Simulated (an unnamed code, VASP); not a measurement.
Two plane-wave programs on Pt

Contents of INCAR:

```
SYSTEM = Pt
ALGO = Fast
EDIFF = 1E-7
ENCUT = 520
GGA = CA
ISIF = 2
ISMEAR = 0
LASPH = .TRUE.
LCHARG = .FALSE.
LREAL = .FALSE.
LWAVE = .FALSE.
NBANDS = 28
NELM = 60
PREC = Accurate
SIGMA = 0.15
```

The input KPOINTS:

```
k-points
0
G
  18 18 6
  0 0 0
```

File POSCAR:

```
Pt
1.0
    2.7082945870      0.0000000000      0.0000000000
   -1.3541472935      2.3454519133      0.0000000000
    0.0000000000      0.0000000000      9.3530207388
Pt
4
Direct
    0.6463791893      0.3887597521      0.3750000000
    0.6463791893      0.3887597521      0.8750000000
    0.3536208107      0.6112402479      0.1250000000
    0.3536208107      0.6112402479      0.6250000000
```

Input for the unnamed code:

```yaml
crystal:
  lattice:
    - [2.708294587, 0.0, 0.0]
    - [-1.3541472935, 2.3454519133, 0.0]
    - [0.0, 0.0, 9.3530207388]
  atoms:
    - { symbol: Pt, position: [0.6463791893, 0.3887597521, 0.375] }
    - { symbol: Pt, position: [0.6463791893, 0.3887597521, 0.875] }
    - { symbol: Pt, position: [0.3536208107, 0.6112402479, 0.125] }
    - { symbol: Pt, position: [0.3536208107, 0.6112402479, 0.625] }
basis:
  ecutwfc: 420
kpoints:
  mp_grid: { grid: [18, 18, 6] }
hamiltonian:
  xc: lda
  pseudopotentials: { kind: paw, paw: { folder: soft_1 } }
scf:
  occupations: { method: gaussian, width: 0.15 }
output:
  forces: true
  stress: true
  eigenvalues: true
```

Change from the starting cell: mode 1 frozen in at -0.130 Å and mode 2 at +0.130 Å (largest displacements).

Alike in both runs: task single point; functional LDA; k mesh 18 × 18 × 6; occupations gaussian, width 0.15 eV; no spin polarisation.

```csv
,VASP,unnamed code
version,VASP 6.6.1,unnamed code
potentials or method,"VASP PAW LDA potentials, release 64 (Pt), cutoff 520 eV","scalar-relativistic, plane waves, PAW"
valence electrons in the cell,40,72
```

```tsv
	VASP	unnamed code	unnamed code less VASP
gap on the k mesh at the Fermi level (eV)	none	none	-
pressure (GPa)	3.0	2.2	-0.77
traceless stress, the component that is largest in VASP (GPa)	4.15	4.42	+0.264
rms of the force components (eV/Å)	0.228	0.224	-0.0045
```

LDA's correlation is that of Perdew and Zunger in VASP and of Perdew and Wang (1992) in the unnamed code. Atom by atom the forces differ by 0.006 eV/Å (rms over components). A gap of «none» marks a metal or a gap that the smearing closes. VASP's potentials hold 40 valence electrons a cell and the unnamed code's 72, so a difference there can come from the potentials and not from the codes.

Neither program's run includes spin-orbit coupling.

Run times:

|  | unnamed code | VASP |
| --- | --- | --- |
| wall time | 18 s | not given |
| run on | 4 threads | 1 core |
| processor | Arm Neoverse V1 | Intel Xeon Platinum 8259CL (Skylake/Cascade Lake) |
| launch command | `dft run input.yaml --threads 4 --pin off --max-ram 8192MiB --backend cpu --events-out ev --progress --plain --runs-dir out` | `mpirun -np 1 vasp_std > vasp.out` |

Each run was timed once on a host shared with other jobs, which can slow it. A time includes anything else that the run computed. The unnamed code was a development build. These times show the scale of the cost.
